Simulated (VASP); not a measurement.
# AlN in VASP: a series of runs

The runs below take AlN through single point, with PBE+D3(BJ).

Program: VASP 6.6.1. These are calculated values, not measurements. Logs are shortened: lines on timing, memory, paths and dates and some standing lists are left out, and cuts for length are marked.

## 1. The cell of the first run

The cell holds a slab with vacuum, 4 atoms: a = 3.121 Å, b = 3.121 Å, c = 17.500 Å, α = 90.00°, β = 90.00°, γ = 120.00°.

## 2. Single point, PBE+D3(BJ) (layers slid over each other)

Contents of INCAR:

```
  PREC = Accurate
  ENCUT = 520
  EDIFF = 1E-6
  ISMEAR = 0
  SIGMA = 0.05
  LREAL = F
  LASPH = T
  NELM = 120
  ALGO = Normal
  ISIF = 2
  LWAVE = F
  LCHARG = F
  LDIPOL = T
  IDIPOL = 3
  DIPOL = 0.5 0.5 0.374
  GGA = PE
  IVDW = 12
  NBANDS = 16
  GGA_COMPAT = F
  NELMDL = -8
```

Contents of KPOINTS:

```
regular mesh
0
Gamma
  9 9 1
```

Contents of POSCAR:

```
AlN
1.0
    3.1210849907      0.0000000000      0.0000000000
   -1.5605424954      2.7029388893      0.0000000000
    0.0000000000      0.0000000000     17.5000000000
Al N
2 2
Direct
    0.3333333333      0.6666666667      0.2571428571
    0.3333333333      1.0000000000      0.4914285714
    0.6666666667      0.3333333333      0.2571428571
    0.0000000000      1.3333333333      0.4914285714
```

Potentials or basis: VASP PAW PBE potentials, release 64 (Al, N).

Run with:

```sh
> cat potpaw_PBE.64/Al/POTCAR potpaw_PBE.64/N/POTCAR > POTCAR
> mpirun -np 1 vasp_std > vasp.out
```

OUTCAR:

```text
PREC = Accurate
   ENCUT = 520
   EDIFF = 1E-6
   ISMEAR = 0
   LREAL = F
   LASPH = T
   NELM = 120
   ISIF = 2
   GGA = PE
   IVDW = 12
   NELMDL = -8
 IVDW          = 12

 ion  position               nearest neighbor table
   1  0.333  0.667  0.257-   3 1.80   3 1.80   3 1.80
   2  0.333  0.000  0.491-   4 1.80   4 1.80   4 1.80
   3  0.667  0.333  0.257-   1 1.80   1 1.80   1 1.80
   4  0.000  0.333  0.491-   2 1.80   2 1.80   2 1.80

  LATTYP: Found a hexagonal cell.
 ALAT       =     3.1210849907
 C/A-ratio  =     5.6070244970

  Lattice vectors:

 A1 = (   3.1210849907,   0.0000000000,   0.0000000000)
 A2 = (  -1.5605424954,   2.7029388893,   0.0000000000)
 A3 = (   0.0000000000,   0.0000000000,  17.5000000000)

Analysis of symmetry for initial positions (statically):
=====================================================================
 Subroutine PRICEL returns:
 Original cell was already a primitive cell.

 Routine SETGRP: Setting up the symmetry group for a
 hexagonal supercell.

 Subroutine GETGRP returns: Found  2 space group operations
 (whereof  1 operations were pure point group operations)
 out of a pool of 24 trial point group operations.

The static configuration has the point symmetry C_1 .
 The point group associated with its full space group is S_2 .

Analysis of symmetry for dynamics (positions and initial velocities):
=====================================================================
 Subroutine PRICEL returns:
 Original cell was already a primitive cell.

 Routine SETGRP: Setting up the symmetry group for a
 hexagonal supercell.

 Subroutine GETGRP returns: Found  2 space group operations
 (whereof  1 operations were pure point group operations)
 out of a pool of 24 trial point group operations.

The dynamic configuration has the point symmetry C_1 .
 The point group associated with its full space group is S_2 .

 Subroutine INISYM returns: Found  2 space group operations
 (whereof  1 operations are pure point group operations),
 and found     1 'primitive' translations

----------------------------------------------------------------------------------------

                                     Primitive cell

  volume of cell :     147.6318

  direct lattice vectors                    reciprocal lattice vectors
     3.121084991  0.000000000  0.000000000     0.320401400  0.184983834  0.000000000
[... 99 lines left out ...]
   TEBEG  =    0.0;   TEEND  =   0.0 temperature during run
   PSTRESS=    0.0 pullay stress
   NELECT =      16.0000    total number of electrons
   NUPDOWN=      -1.0000    fix difference up-down
   EMIN   =  10.00;   EMAX   =-10.00  energy-range for DOS
   EFERMI =   0.00;   METHOD = LEGACY
   ISMEAR =     0;   SIGMA  =   0.05  broadening in eV -4-tet -1-fermi 0-gaus
   EFERMI_NEDOS =   21; number of points for ismear=-14 and -15
   IALGO  =     38    algorithm
   IMIX   =      4    mixing-type and parameters
     AMIX     =   0.40;   BMIX     =  1.00
     AMIX_MAG =   1.60;   BMIX_MAG =  1.00
  volume/ion in A,a.u.               =      36.91       249.07
  Fermi-wavevector in a.u.,A,eV,Ry     =   0.780527  1.474983  8.288984  0.609223
  Thomas-Fermi vector in A             =   1.883857
   LORBIT       =      0    0 simple, 1 ext, 2 COOP (PROOUT), +10 PAW based schemes
   GGA     = PE    functional components
   LHFCALC =     F    Hartree Fock is set to
   AEXX    =    0.0000 exact exchange contribution
   IVDW    =    12    specifies the selected vdW correction
   LEPSILON=     F    determine dielectric tensor
   LRPA    =     F    only Hartree local field effects (RPA)
 non-spin polarized calculation
 Gauss-broadening in eV      SIGMA  =   0.05
  energy-cutoff  :      520.00
  volume of cell :      147.63
 maximum number of plane-waves:      4006
   NGX = 11   NGY = 11   NGZ = 65

 dipolmoment           0.000000      0.000000      0.000127 electrons x Angstroem

 number of electron      15.9999998 magnetization

 dipolmoment           0.000000      0.000000     -0.000002 electrons x Angstroem

 Free energy of the ion-electron system (eV)
  ---------------------------------------------------
  ext. energy  EPLUGINS =         0.00000000
  ---------------------------------------------------
  free energy    TOTEN  =       -27.75214878 eV

  energy without entropy =      -27.75214878  energy(sigma->0) =      -27.75214878

 E-fermi :  -1.8239     XC(G=0):  -4.3087

 val. band max:       -2.0329320688   @ k =   0.3333   0.3333   0.0000
 cond. band min:       0.4290919546   @ k =   0.0000   0.0000   0.0000
 fundamental gap:      2.4620240234
 Fermi energy:        -1.8239396902

 k-point     1 :       0.0000    0.0000    0.0000
  band No.  band energies     occupation
      1     -15.8222      2.00000
      2     -15.7769      2.00000
      3      -4.7229      2.00000
      4      -4.0342      2.00000
      5      -2.8145      2.00000
      6      -2.8125      2.00000
[... 433 lines left out ...]
      3      -6.4749      2.00000
      4      -6.3894      2.00000
      5      -3.8863      2.00000
      6      -3.8684      2.00000
[... 8 lines left out ...]
     15       6.7629      0.00000
     16       7.6991      0.00000

 [... further k-points ...]

------------------------ aborting loop because EDIFF is reached ----------------------------------------

 vacuum level on the upper side and lower side of the slab       (xc-potential included)        -0.147        -0.149

 Edisp (eV)   -0.48531

 E8    (eV) :    -0.1937

  FORCE on cell =-STRESS in cart. coord.  units (eV):
  Direction    XX          YY          ZZ          XY          YZ          ZX
  --------------------------------------------------------------------------------------
  -------------------------------------------------------------------------------------
  Total      -0.05805    -0.14803    -0.42031    -0.03211     0.10448     0.07639
  in kB      -0.63000    -1.60653    -4.56138    -0.34843     1.13390     0.82900
  external pressure =       -2.27 kB  Pullay stress =        0.00 kB

 VOLUME and BASIS-vectors are now :
 -----------------------------------------------------------------------------
  energy-cutoff  :      520.00
  volume of cell :      147.63
      direct lattice vectors                 reciprocal lattice vectors
     3.121084991  0.000000000  0.000000000     0.320401400  0.184983834  0.000000000
    -1.560542495  2.702938889  0.000000000     0.000000000  0.369967669  0.000000000
     0.000000000  0.000000000 17.500000000     0.000000000  0.000000000  0.057142857

 POSITION                                       TOTAL-FORCE (eV/Angst)
 -----------------------------------------------------------------------------------
     -0.00000      1.80196      4.50000         0.002947     -0.015202      0.102729
      1.04036      0.00000      8.60000        -0.002947      0.015202     -0.102729
      1.56054      0.90098      4.50000        -0.021632     -0.010285     -0.008027
     -0.52018      0.90098      8.60000         0.021632      0.010285      0.008027
 -----------------------------------------------------------------------------------
    total drift:                               -0.000000      0.000000     -0.000051

  FREE ENERGIE OF THE ION-ELECTRON SYSTEM (eV)
  ---------------------------------------------------
  free  energy   TOTEN  =       -28.2374637635 eV

  energy  without entropy=      -28.2374637635  energy(sigma->0) =      -28.23746376

 vacuum level on the upper side and lower side of the slab         3.101         3.100
```

OSZICAR:

```text
N       E                     dE             d eps       ncg     rms          rms(c)
DAV:   1     0.951643389795E+02    0.95164E+02   -0.56987E+03  1312   0.753E+02
DAV:   2    -0.199167911708E+02   -0.11508E+03   -0.10293E+03  2104   0.168E+02
DAV:   3    -0.350585877686E+02   -0.15142E+02   -0.14994E+02  1640   0.692E+01
[... 15 lines left out ...]
DAV:  19    -0.277520275173E+02   -0.31629E-03   -0.30364E-05  1560   0.276E-02    0.107E-02
DAV:  20    -0.277520942473E+02   -0.66730E-04   -0.35634E-06  1568   0.999E-03    0.186E-03
DAV:  21    -0.277521447179E+02   -0.50471E-04   -0.59368E-06  1496   0.980E-03    0.212E-03
DAV:  22    -0.277521480225E+02   -0.33046E-05   -0.35115E-07  1192   0.361E-03    0.444E-04
DAV:  23    -0.277521487807E+02   -0.75819E-06   -0.72655E-08  1256   0.160E-03
   1 F= -.28237464E+02 E0= -.28237464E+02  d E =-.180022E-10
```

It took 2.7 min on 1 thread of Intel Xeon 8481C, shared host; peak memory 0.31 GiB.

What came out:

```
Free energy                : -28.2375 eV
Largest force              : 0.104 eV/Å
Band gap on the k mesh     : 2.46 eV (least direct gap 3.24 eV)
Dispersion energy per atom : -0.121 eV
```

Forces on the atoms (eV/Å):
```
Al   0.003 -0.015  0.103
Al  -0.003  0.015 -0.103
N   -0.022 -0.010 -0.008
N    0.022  0.010  0.008
```

Levels at points of the mesh, in eV from the valence-band top:
| k point | band 5 | band 6 | band 7 | band 8 | band 9 | band 10 | band 11 | band 12 |
| --- | --- | --- | --- | --- | --- | --- | --- | --- |
| (0.00, 0.00, 0.00) | -0.78 | -0.78 | -0.78 | -0.77 | 2.46 | 3.68 | 4.93 | 5.85 |

Caveat: the cell differs from its parent crystal (layers slid over each other).

## 3. Single point, PBE+D3(BJ) (layers slid over each other)

Contents of INCAR:

```
SYSTEM = AlN
PREC = Accurate
ENCUT = 520
EDIFF = 1E-6
ISMEAR = 0
SIGMA = 0.05
LREAL = .False.
LASPH = .True.
NELM = 120
ALGO = Normal
ISIF = 2
LWAVE = .False.
LCHARG = .True.
LDIPOL = .True.
IDIPOL = 3
DIPOL = 0.5 0.5 0.374
GGA = PE
IVDW = 12
LELF = .True.
LVHAR = .True.
LVACPOTAV = .True.
NBANDS = 16
GGA_COMPAT = .False.
NELMDL = -8
```

Contents of KPOINTS:

```
regular mesh
0
Gamma
  9 9 1
  0 0 0
```

Contents of POSCAR:

```
AlN
1.0
    3.1210849907      0.0000000000      0.0000000000
   -1.5605424954      2.7029388893      0.0000000000
    0.0000000000      0.0000000000     17.5000000000
Al N
2 2
Direct
    0.3333333333      0.6666666667      0.2571428571
    0.8333333333      1.0000000000      0.4914285714
    0.6666666667      0.3333333333      0.2571428571
    0.5000000000      1.3333333333      0.4914285714
```

Potentials or basis: VASP PAW PBE potentials, release 64 (Al, N).

Run with:

```sh
> cat potpaw_PBE.64/Al/POTCAR potpaw_PBE.64/N/POTCAR > POTCAR
> mpirun -np 1 vasp_std > vasp.out
```

Wall time 2.2 min (1 thread of Intel Xeon (Emerald Rapids), shared host); peak memory 0.31 GiB.

It converged, with:

```
Free energy                : -28.2267 eV
Largest force              : 0.083 eV/Å
Band gap on the k mesh     : 2.41 eV (least direct gap 3.23 eV)
Dispersion energy per atom : -0.121 eV
```

Forces in eV/Å, atoms in the order of the input:
```
Al  -0.003 -0.005  0.083
Al   0.003  0.005 -0.083
N    0.022 -0.003 -0.015
N   -0.022  0.003  0.015
```

Levels at points of the mesh, in eV from the valence-band top:
```
           k point  band 6  band 7  band 8  band 9  band 10  band 11
(0.00, 0.00, 0.00)   -0.83   -0.82   -0.82    2.41     3.64     4.88
```

Caveat: the cell differs from its parent crystal (layers slid over each other).
